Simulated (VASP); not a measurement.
# Al6H in VASP: notebook

Al6H is run at these levels: PBE; tasks: single point.

Program: VASP 6.6.1. These are calculated values, not measurements. Logs are shortened: lines on timing, memory, paths and dates and some standing lists are left out, and cuts for length are marked.

## (1) The cell of the first run

The cell holds a slab with vacuum, 14 atoms: a = 5.714 Å, b = 5.714 Å, c = 22.602 Å, α = 90.00°, β = 90.00°, γ = 120.00°.

## (2) Single point, PBE

Contents of INCAR:

```
SYSTEM = Al6H
  PREC = Accurate
  ENCUT = 520
  EDIFF = 1E-6
  ISMEAR = 0
  SIGMA = 0.1
  LREAL = .FALSE.
  LASPH = .TRUE.
  NELM = 60
  ALGO = Normal
  ISIF = 2
  LWAVE = .FALSE.
  LCHARG = .FALSE.
  LDIPOL = .TRUE.
  IDIPOL = 3
  DIPOL = 0.5 0.5 0.304
  GGA = PE
  NBANDS = 32
```

Contents of KPOINTS:

```
regular mesh
0
G
  6 6 1
  0 0 0
```

Contents of POSCAR:

```
Al6H
1.0
    5.7143028096      0.0000000000      0.0000000000
   -2.8571514048      4.9487313980      0.0000000000
    0.0000000000      0.0000000000     22.6016424636
Al H
12 2
Direct
    0.3333333333      0.1666666667      0.1769782885
    0.3333333333      0.6666666667      0.1769782885
    0.8333333333      0.1666666667      0.1769782885
    0.8333333333      0.6666666667      0.1769782885
    0.1666666667      0.3333333333      0.2787817904
    0.1666666667      0.8333333333      0.2787817904
    0.6666666667      0.3333333333      0.2787817904
    0.6666666667      0.8333333333      0.2787817904
    0.0000000000      0.0000000000      0.3805759903
    0.0000000000      0.5000000000      0.3805759903
    0.5000000000      0.0000000000      0.3805759903
    0.5000000000      0.5000000000      0.3805759903
    0.1744755939      0.3489511877      0.4571191001
    0.3255244061      0.6510488123      0.4571191001
```

Potentials or basis: VASP PAW PBE potentials, release 64 (Al, H).

Launch:

```sh
$ cat potpaw_PBE.64/Al/POTCAR potpaw_PBE.64/H/POTCAR > POTCAR
$ mpirun -np 1 vasp_std > vasp.out
```

OUTCAR:

```text
SYSTEM = Al6H
   PREC = Accurate
   ENCUT = 520
   EDIFF = 1E-6
   ISMEAR = 0
   LREAL = .FALSE.
   LASPH = .TRUE.
   NELM = 60
   ISIF = 2
   GGA = PE

 ion  position               nearest neighbor table
   1  0.333  0.167  0.177-   5 2.83   6 2.83   7 2.83   4 2.86   2 2.86   2 2.86   4 2.86   3 2.86
                             3 2.86
   2  0.333  0.667  0.177-   6 2.83   5 2.83   8 2.83   3 2.86   1 2.86   1 2.86   3 2.86   4 2.86
                             4 2.86
   3  0.833  0.167  0.177-   7 2.83   8 2.83   5 2.83   4 2.86   2 2.86   4 2.86   2 2.86   1 2.86
                             1 2.86
   4  0.833  0.667  0.177-   8 2.83   7 2.83   6 2.83   3 2.86   1 2.86   3 2.86   1 2.86   2 2.86
                             2 2.86
   5  0.167  0.333  0.279-   9 2.83  12 2.83  10 2.83   1 2.83   2 2.83   3 2.83   8 2.86   6 2.86
                             6 2.86   8 2.86   7 2.86   7 2.86
   6  0.167  0.833  0.279-  10 2.83  11 2.83   9 2.83   2 2.83   1 2.83   4 2.83   7 2.86   5 2.86
                             5 2.86   7 2.86   8 2.86   8 2.86
   7  0.667  0.333  0.279-  11 2.83  10 2.83  12 2.83   3 2.83   4 2.83   1 2.83   8 2.86   6 2.86
                             8 2.86   6 2.86   5 2.86   5 2.86
   8  0.667  0.833  0.279-  12 2.83   9 2.83  11 2.83   4 2.83   3 2.83   2 2.83   7 2.86   5 2.86
                             7 2.86   5 2.86   6 2.86   6 2.86
   9  0.000  0.000  0.381-   5 2.83   8 2.83   6 2.83  10 2.86  12 2.86  10 2.86  12 2.86  11 2.86
                            11 2.86
  10  0.000  0.500  0.381-   6 2.83   7 2.83   5 2.83   9 2.86  11 2.86   9 2.86  11 2.86  12 2.86
                            12 2.86
  11  0.500  0.000  0.381-   7 2.83   6 2.83   8 2.83  10 2.86  12 2.86  12 2.86  10 2.86   9 2.86
                             9 2.86
  12  0.500  0.500  0.381-   8 2.83   5 2.83   7 2.83   9 2.86  11 2.86  11 2.86   9 2.86  10 2.86
                            10 2.86
  13  0.174  0.349  0.457-
  14  0.326  0.651  0.457-

  LATTYP: Found a hexagonal cell.
 ALAT       =     5.7143028096
 C/A-ratio  =     3.9552755982

  Lattice vectors:

 A1 = (   5.7143028096,   0.0000000000,   0.0000000000)
 A2 = (  -2.8571514048,   4.9487313980,   0.0000000000)
 A3 = (   0.0000000000,   0.0000000000,  22.6016424636)

Analysis of symmetry for initial positions (statically):
=====================================================================
 Subroutine PRICEL returns:
 Original cell was already a primitive cell.

 Routine SETGRP: Setting up the symmetry group for a
 hexagonal supercell.

 Subroutine GETGRP returns: Found  2 space group operations
 (whereof  2 operations were pure point group operations)
 out of a pool of 24 trial point group operations.

[... 150 lines left out ...]
   LORBIT       =      0    0 simple, 1 ext, 2 COOP (PROOUT), +10 PAW based schemes
   GGA     = PE    functional components
   LHFCALC =     F    Hartree Fock is set to
   AEXX    =    0.0000 exact exchange contribution
   IVDW    =     0    specifies the selected vdW correction
   LEPSILON=     F    determine dielectric tensor
   LRPA    =     F    only Hartree local field effects (RPA)
 non-spin polarized calculation
 Gauss-broadening in eV      SIGMA  =   0.10
  energy-cutoff  :      520.00
  volume of cell :      639.14
 maximum number of plane-waves:     17305
   NGX = 21   NGY = 21   NGZ = 85

 dipolmoment           0.000000      0.000000     -0.084322 electrons x Angstroem

 number of electron      38.0000002 magnetization

 dipolmoment           0.000000      0.000000      0.085682 electrons x Angstroem

 Free energy of the ion-electron system (eV)
  ---------------------------------------------------
  ext. energy  EPLUGINS =         0.00000000
  ---------------------------------------------------
  free energy    TOTEN  =       -46.96502392 eV

  energy without entropy =      -46.93961890  energy(sigma->0) =      -46.95232141

 E-fermi :  -0.3598     XC(G=0):  -4.0913

 val. band max:       -0.4198357833   @ k =   0.0000   0.0000   0.0000
 cond. band min:      -0.3560270095   @ k =   0.0000   0.1667   0.0000
 fundamental gap:      0.0638087738
 Fermi energy:        -0.3598400889

 k-point     1 :       0.0000    0.0000    0.0000
  band No.  band energies     occupation
      1     -11.0125      2.00000
      2      -9.4067      2.00000
      3      -7.1305      2.00000
      4      -5.3986      2.00000
      5      -5.1594      2.00000
      6      -5.1190      2.00000
[... 431 lines left out ...]
     30       2.9274      0.00000
     31       3.1329      0.00000
 [bands above 31 left out]

------------------------ aborting loop because EDIFF is reached ----------------------------------------

 vacuum level on the upper side and lower side of the slab       (xc-potential included)         0.254        -0.280

  FORCE on cell =-STRESS in cart. coord.  units (eV):
  Direction    XX          YY          ZZ          XY          YZ          ZX
  --------------------------------------------------------------------------------------
  -------------------------------------------------------------------------------------
  Total       -3.7602527     -6.1202091     -0.6348796      0.0000000     -0.3145349      0.0000000
  in kB       -9.4260660    -15.3419197     -1.5914933      0.0000000     -0.7884648      0.0000000
  external PRESSURE =      -8.7864930 kB  Pullay stress =       0.0000000 kB

 VOLUME and BASIS-vectors are now :
 -----------------------------------------------------------------------------
  energy-cutoff  :      520.00
  volume of cell :      639.14
      direct lattice vectors                 reciprocal lattice vectors
     5.714302810  0.000000000  0.000000000     0.174999476  0.101035995  0.000000000
    -2.857151405  4.948731398  0.000000000     0.000000000  0.202071990  0.000000000
     0.000000000  0.000000000 22.601642464     0.000000000  0.000000000  0.044244572

 POSITION                                       TOTAL-FORCE (eV/Angst)
 -----------------------------------------------------------------------------------
      1.42858      0.82479      4.00000         0.095623     -0.090686     -0.115637
     -0.00000      3.29915      4.00000        -0.000000      0.043495     -0.047700
      4.28573      0.82479      4.00000        -0.095623     -0.090686     -0.115637
      2.85715      3.29915      4.00000        -0.000000      0.075649     -0.152124
      0.00000      1.64958      6.30093         0.000000      0.047217      0.184411
     -1.42858      4.12394      6.30093        -0.051262      0.002857     -0.007606
      2.85715      1.64958      6.30093         0.000000      0.117136     -0.098283
      1.42858      4.12394      6.30093         0.051262      0.002857     -0.007606
      0.00000      0.00000      8.60164         0.000000      0.278917      0.449421
     -1.42858      2.47437      8.60164         0.042988     -0.047030      0.465718
      2.85715      0.00000      8.60164         0.000000     -0.171535      0.383708
      1.42858      2.47437      8.60164        -0.042988     -0.047030      0.465718
      0.00000      1.72687     10.33164         0.000000      0.703810     -0.615528
     -0.00000      3.22187     10.33164         0.000000     -0.824971     -0.788857
 -----------------------------------------------------------------------------------
    total drift:                               -0.000000      0.000006      0.000072

  FREE ENERGIE OF THE ION-ELECTRON SYSTEM (eV)
  ---------------------------------------------------
  free  energy   TOTEN  =       -46.9650239224 eV

  energy  without entropy=      -46.9396188983  energy(sigma->0) =      -46.95232141

 vacuum level on the upper side and lower side of the slab         4.175         3.625
```

OSZICAR:

```text
N       E                     dE             d eps       ncg     rms          rms(c)
DAV:   1     0.128550281829E+03    0.12855E+03   -0.11315E+04   832   0.830E+02
DAV:   2    -0.398696295257E+02   -0.16842E+03   -0.16262E+03  1168   0.145E+02
DAV:   3    -0.486528777911E+02   -0.87832E+01   -0.85384E+01  1024   0.333E+01
[... 18 lines left out ...]
DAV:  22    -0.469650128287E+02   -0.19218E-04   -0.12794E-06   824   0.295E-03    0.123E-03
DAV:  23    -0.469650195428E+02   -0.67140E-05   -0.37878E-07   824   0.196E-03    0.698E-04
DAV:  24    -0.469650223706E+02   -0.28278E-05   -0.12796E-07   784   0.134E-03    0.421E-04
DAV:  25    -0.469650235658E+02   -0.11952E-05   -0.54213E-08   712   0.988E-04    0.282E-04
DAV:  26    -0.469650239224E+02   -0.35663E-06   -0.25122E-08   712   0.714E-04
   1 F= -.46965024E+02 E0= -.46952321E+02  d E =-.254050E-01
```

Run time: 5.1 min. Hardware: 1 thread of AMD EPYC 9R45 (Zen 5), shared host; peak memory 0.69 GiB.

What came out:

* Free energy: -46.9650 eV
* Largest force: 1.141 eV/Å
* Band gap on the k mesh: zero (bands 19 and 20 overlap by 0.91 eV)

Forces in eV/Å, atoms in the order of the input:
```
Al   0.096 -0.091 -0.116
Al   0.000  0.043 -0.048
Al  -0.096 -0.091 -0.116
Al   0.000  0.076 -0.152
Al   0.000  0.047  0.184
Al  -0.051  0.003 -0.008
Al   0.000  0.117 -0.098
Al   0.051  0.003 -0.008
Al   0.000  0.279  0.449
Al   0.043 -0.047  0.466
Al   0.000 -0.172  0.384
Al  -0.043 -0.047  0.466
H    0.000  0.704 -0.616
H    0.000 -0.825 -0.789
```

Levels at points of the mesh, in eV from the Fermi level:
```tsv
k point	band 15	band 16	band 17	band 18	band 19	band 20	band 21	band 22	band 23	band 24
(0.00, 0.00, 0.00)	-2.81	-2.77	-1.88	-1.15	-0.51	-0.41	-0.22	-0.21	-0.06	1.24
(0.50, 0.00, 0.00)	-0.70	-0.56	-0.47	-0.29	-0.24	0.31	0.89	0.98	1.36	1.53
(0.00, 0.50, 0.00)	-0.70	-0.55	-0.44	-0.29	-0.24	0.45	0.85	1.15	1.19	1.42
```

## (3) Single point, PBE

Contents of INCAR:

```
  PREC = Accurate
  ENCUT = 520
  EDIFF = 1E-6
  ISMEAR = 0
  SIGMA = 0.1
  LREAL = F
  LASPH = T
  NELM = 100
  ALGO = Normal
  ISIF = 2
  LWAVE = F
  LCHARG = T
  LDIPOL = T
  IDIPOL = 3
  DIPOL = 0.5 0.5 0.296
  GGA = PE
  LELF = T
  LVHAR = T
  LVACPOTAV = T
  NBANDS = 32
```

Contents of KPOINTS:

```
regular mesh
0
Gamma
  6 6 1
```

POSCAR, as its differences from that of step 2:

```diff
@@ -20,3 +20,3 @@
     0.5000000000      0.5000000000      0.3805759903
-    0.1744755939      0.3489511877      0.4571191001
-    0.3255244061      0.6510488123      0.4571191001
+    0.1370922758      0.2741845515      0.4004860478
+    0.3629077242      0.7258154485      0.4004860478
```

Potentials or basis: VASP PAW PBE potentials, release 64 (Al, H).

Launch:

```sh
$ cat potpaw_PBE.64/Al/POTCAR potpaw_PBE.64/H/POTCAR > POTCAR
$ mpirun -np 1 vasp_std > vasp.out
```

OUTCAR:

```text
PREC = Accurate
   ENCUT = 520
   EDIFF = 1E-6
   ISMEAR = 0
   LREAL = F
   LASPH = T
   NELM = 100
   ISIF = 2
   GGA = PE

 ion  position               nearest neighbor table
   1  0.333  0.167  0.177-   5 2.83   6 2.83   7 2.83   4 2.86   2 2.86   2 2.86   4 2.86   3 2.86
                             3 2.86
   2  0.333  0.667  0.177-   6 2.83   5 2.83   8 2.83   3 2.86   1 2.86   1 2.86   3 2.86   4 2.86
                             4 2.86
   3  0.833  0.167  0.177-   7 2.83   8 2.83   5 2.83   4 2.86   2 2.86   4 2.86   2 2.86   1 2.86
                             1 2.86
   4  0.833  0.667  0.177-   8 2.83   7 2.83   6 2.83   3 2.86   1 2.86   3 2.86   1 2.86   2 2.86
                             2 2.86
   5  0.167  0.333  0.279-   9 2.83  12 2.83  10 2.83   1 2.83   2 2.83   3 2.83   8 2.86   6 2.86
                             6 2.86   8 2.86   7 2.86   7 2.86
   6  0.167  0.833  0.279-  10 2.83  11 2.83   9 2.83   2 2.83   1 2.83   4 2.83   7 2.86   5 2.86
                             5 2.86   7 2.86   8 2.86   8 2.86
   7  0.667  0.333  0.279-  11 2.83  10 2.83  12 2.83   3 2.83   4 2.83   1 2.83   8 2.86   6 2.86
                             8 2.86   6 2.86   5 2.86   5 2.86
   8  0.667  0.833  0.279-  12 2.83   9 2.83  11 2.83   4 2.83   3 2.83   2 2.83   7 2.86   5 2.86
                             7 2.86   5 2.86   6 2.86   6 2.86
   9  0.000  0.000  0.381-  13 1.43   5 2.83   8 2.83   6 2.83  12 2.86  10 2.86  10 2.86  12 2.86
                            11 2.86  11 2.86
  10  0.000  0.500  0.381-  14 1.87  13 1.87   6 2.83   7 2.83   5 2.83   9 2.86  11 2.86   9 2.86
                            11 2.86  12 2.86  12 2.86
  11  0.500  0.000  0.381-  14 1.43   7 2.83   6 2.83   8 2.83  12 2.86  10 2.86  12 2.86  10 2.86
                             9 2.86   9 2.86
  12  0.500  0.500  0.381-  13 1.87  14 1.87   8 2.83   5 2.83   7 2.83   9 2.86  11 2.86  11 2.86
                             9 2.86  10 2.86  10 2.86
  13  0.137  0.274  0.400-   9 1.43  12 1.87  10 1.87
  14  0.363  0.726  0.400-  11 1.43  10 1.87  12 1.87

  LATTYP: Found a hexagonal cell.
 ALAT       =     5.7143028096
 C/A-ratio  =     3.9552755982

  Lattice vectors:

[... 186 lines left out ...]
 Free energy of the ion-electron system (eV)
  ---------------------------------------------------
  ext. energy  EPLUGINS =         0.00000000
  ---------------------------------------------------
  free energy    TOTEN  =       -46.67641644 eV

  energy without entropy =      -46.65033761  energy(sigma->0) =      -46.66337702

 E-fermi :   0.0408     XC(G=0):  -3.9712

 val. band max:        0.0206893581   @ k =   0.1667   0.0000   0.0000
 cond. band min:       0.0763994394   @ k =   0.0000   0.5000   0.0000
 fundamental gap:      0.0557100813
 Fermi energy:         0.0407892248

 k-point     1 :       0.0000    0.0000    0.0000
  band No.  band energies     occupation
      1     -11.3178      2.00000
      2      -9.8570      2.00000
      3      -7.6670      2.00000
      4      -7.3690      2.00000
      5      -5.3058      2.00000
      6      -4.8091      2.00000
[... 431 lines left out ...]
     30       3.1815      0.00000
     31       3.4997      0.00000
 [bands above 31 left out]

------------------------ aborting loop because EDIFF is reached ----------------------------------------

  FORCE on cell =-STRESS in cart. coord.  units (eV):
  Direction    XX          YY          ZZ          XY          YZ          ZX
  --------------------------------------------------------------------------------------
  -------------------------------------------------------------------------------------
  Total        1.0576962      8.6504413      2.7283841      0.0000000     -0.4785116      0.0000000
  in kB        2.6513946     21.6846148      6.8394151      0.0000000     -1.1995158      0.0000000
  external PRESSURE =      10.3918082 kB  Pullay stress =       0.0000000 kB

 VOLUME and BASIS-vectors are now :
 -----------------------------------------------------------------------------
  energy-cutoff  :      520.00
  volume of cell :      639.14
      direct lattice vectors                 reciprocal lattice vectors
     5.714302810  0.000000000  0.000000000     0.174999476  0.101035995  0.000000000
    -2.857151405  4.948731398  0.000000000     0.000000000  0.202071990  0.000000000
     0.000000000  0.000000000 22.601642464     0.000000000  0.000000000  0.044244572

 POSITION                                       TOTAL-FORCE (eV/Angst)
 -----------------------------------------------------------------------------------
      1.42858      0.82479      4.00000        -0.028157     -0.019137     -0.072939
     -0.00000      3.29915      4.00000         0.000000     -0.038152     -0.025260
      4.28573      0.82479      4.00000         0.028157     -0.019137     -0.072939
      2.85715      3.29915      4.00000         0.000000      0.074318     -0.108093
      0.00000      1.64958      6.30093        -0.000000      0.031489     -0.178651
     -1.42858      4.12394      6.30093         0.014375      0.049381      0.127867
      2.85715      1.64958      6.30093         0.000000      0.044232      0.015616
      1.42858      4.12394      6.30093        -0.014375      0.049381      0.127867
      0.00000      0.00000      8.60164        -0.000000     -3.987941     -1.399845
     -1.42858      2.47437      8.60164        -1.124346     -0.039506     -0.346586
      2.85715      0.00000      8.60164         0.000000      4.087252     -1.483119
      1.42858      2.47437      8.60164         1.124346     -0.039506     -0.346586
      0.00000      1.35687      9.05164         0.000000      3.655307      1.971644
     -0.00000      3.59187      9.05164         0.000000     -3.847982      1.791025
 -----------------------------------------------------------------------------------
    total drift:                                0.000000     -0.000051     -0.000028

  FREE ENERGIE OF THE ION-ELECTRON SYSTEM (eV)
  ---------------------------------------------------
  free  energy   TOTEN  =       -46.6764164408 eV

  energy  without entropy=      -46.6503376077  energy(sigma->0) =      -46.66337702

 vacuum level on the upper side and lower side of the slab         3.600         3.886
```

OSZICAR:

```text
N       E                     dE             d eps       ncg     rms          rms(c)
DAV:   1     0.138372545729E+03    0.13837E+03   -0.11401E+04   832   0.830E+02
DAV:   2    -0.386850815649E+02   -0.17706E+03   -0.17061E+03  1152   0.150E+02
DAV:   3    -0.494868485957E+02   -0.10802E+02   -0.10565E+02  1128   0.376E+01
[... 18 lines left out ...]
DAV:  22    -0.466763905722E+02   -0.23926E-04   -0.16847E-06   896   0.374E-03    0.171E-03
DAV:  23    -0.466764058311E+02   -0.15259E-04   -0.67103E-07   760   0.338E-03    0.761E-04
DAV:  24    -0.466764133344E+02   -0.75032E-05   -0.35143E-07   752   0.199E-03    0.471E-04
DAV:  25    -0.466764161310E+02   -0.27967E-05   -0.13442E-07   744   0.128E-03    0.239E-04
DAV:  26    -0.466764164408E+02   -0.30976E-06   -0.27157E-08   792   0.686E-04
   1 F= -.46676416E+02 E0= -.46663377E+02  d E =-.260788E-01
```

stdout:

```text
POSCAR found type information on POSCAR AlH
 POSCAR found :  2 types and      14 ions
 scaLAPACK will be used
 LDA part: xc-table for (Slater+PW92), standard interpolation
 POSCAR, INCAR and KPOINTS ok, starting setup
 FFT: planning ... GRIDC
 FFT: planning ... GRID_SOFT
 FFT: planning ... GRID
 WAVECAR not read
 entering main loop
 -----------------------------------------------------------------------------
|                                                                             |
|           W    W    AA    RRRRR   N    N  II  N    N   GGGG   !!!           |
|           W    W   A  A   R    R  NN   N  II  NN   N  G    G  !!!           |
|           W    W  A    A  R    R  N N  N  II  N N  N  G       !!!           |
|           W WW W  AAAAAA  RRRRR   N  N N  II  N  N N  G  GGG   !            |
|           WW  WW  A    A  R   R   N   NN  II  N   NN  G    G                |
|           W    W  A    A  R    R  N    N  II  N    N   GGGG   !!!           |
|                                                                             |
|     Did not find any points to average over, which means that no vacuum     |
|     field-free region was found. Please increase the size of  your cell     |
|     in the dimension of the dipole correction to obtain accurate            |
|     workfunction values.                                                    |
|                                                                             |
 -----------------------------------------------------------------------------
```

Run time: 5.1 min. Hardware: 1 thread of AMD EPYC 9R45 (Zen 5), shared host; peak memory 0.67 GiB.

What came out:

| Quantity | Value |
| --- | --- |
| Free energy | -46.6764 eV |
| Largest force | 4.348 eV/Å |
| Band gap on the k mesh | zero (bands 19 and 20 overlap by 1.20 eV) |

Forces on the atoms (eV/Å):
```
Al  -0.028 -0.019 -0.073
Al   0.000 -0.038 -0.025
Al   0.028 -0.019 -0.073
Al   0.000  0.074 -0.108
Al   0.000  0.031 -0.179
Al   0.014  0.049  0.128
Al   0.000  0.044  0.016
Al  -0.014  0.049  0.128
Al   0.000 -3.988 -1.400
Al  -1.124 -0.040 -0.347
Al   0.000  4.087 -1.483
Al   1.124 -0.040 -0.347
H    0.000  3.655  1.972
H    0.000 -3.848  1.791
```

Levels at points of the mesh, in eV from the Fermi level:
```tsv
k point	band 17	band 18	band 19	band 20	band 21	band 22
(0.00, 0.00, 0.00)	-1.67	-1.06	-0.69	-0.62	-0.37	-0.33
(0.50, 0.00, 0.00)	-0.59	-0.42	0.17	0.59	0.79	0.99
(0.00, 0.50, 0.00)	-0.61	-0.43	0.04	0.59	0.69	1.05
```

(Part 1 of 2 ends here.)

The gap in the log of VASP goes by the Fermi energy; the results here count the filled bands.